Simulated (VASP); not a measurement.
Sn: single point with PBE+D3(BJ)

Sn:

```
CELL_PARAMETERS angstrom
-1.82458 1.82480 2.34089
1.82458 -1.82480 2.34089
1.82458 1.82480 -2.34089
ATOMIC_POSITIONS crystal
Sn 0.00000 0.00000 0.00000
```

This cell differs from its parent crystal: strain +0.040 along x and y, +0.080 along z.

| Quantity | Value |
| --- | --- |
| Program | VASP 6.6.1 |
| Task | single point |
| Functional | PBE |
| Dispersion | D3(BJ) |
| Potentials or basis | VASP PAW PBE potentials, release 64 (Sn_d) |
| Cutoff | 520 eV |
| k mesh | 24 × 24 × 24 |
| Occupations | gaussian, width 0.15 eV |
| Spin | no spin polarisation |
| Dipole correction | no |
| Further INCAR settings | ALGO = Fast; EDIFF = 1e-06; NBANDS = 13 |

```json
{
 "Pressure": "-4.4 GPa",
 "Band gap on the k mesh": "zero (bands 7 and 8 overlap by 8.32 eV)",
 "Dispersion energy per atom": "-0.338 eV"
}
```

Stress tensor (GPa, compression positive):
```
-4.46  0.00  0.00
 0.00 -4.46  0.00
 0.00  0.00 -4.22
```

Levels at points of the mesh, in eV from the Fermi level:
```
           k point  band 5  band 6  band 7  band 8  band 9  band 10
(0.00, 0.00, 0.00)  -21.47  -10.22    6.52    6.66    6.66    10.51
(0.50, 0.00, 0.00)  -21.44   -6.61   -3.96    4.33    5.50     8.55
(0.00, 0.50, 0.00)  -21.44   -6.61   -3.96    4.33    5.49     8.55
(0.50, 0.50, 0.00)  -21.42   -5.46   -3.34    2.01    2.62     5.47
(0.50, 0.50, 0.50)  -21.43   -4.33   -2.54    1.16    1.16     4.29
```

Wall time 5.6 min on 1 thread of Intel(R) Xeon(R) 6975P-C (Granite Rapids), with other jobs on the host, peak memory 0.78 GiB.

Caveat: the cell differs from its parent crystal (strain +0.040 along x and y, +0.080 along z); the cell stands under tension; spin-orbit coupling is left out, which moves the levels of the heavy elements.
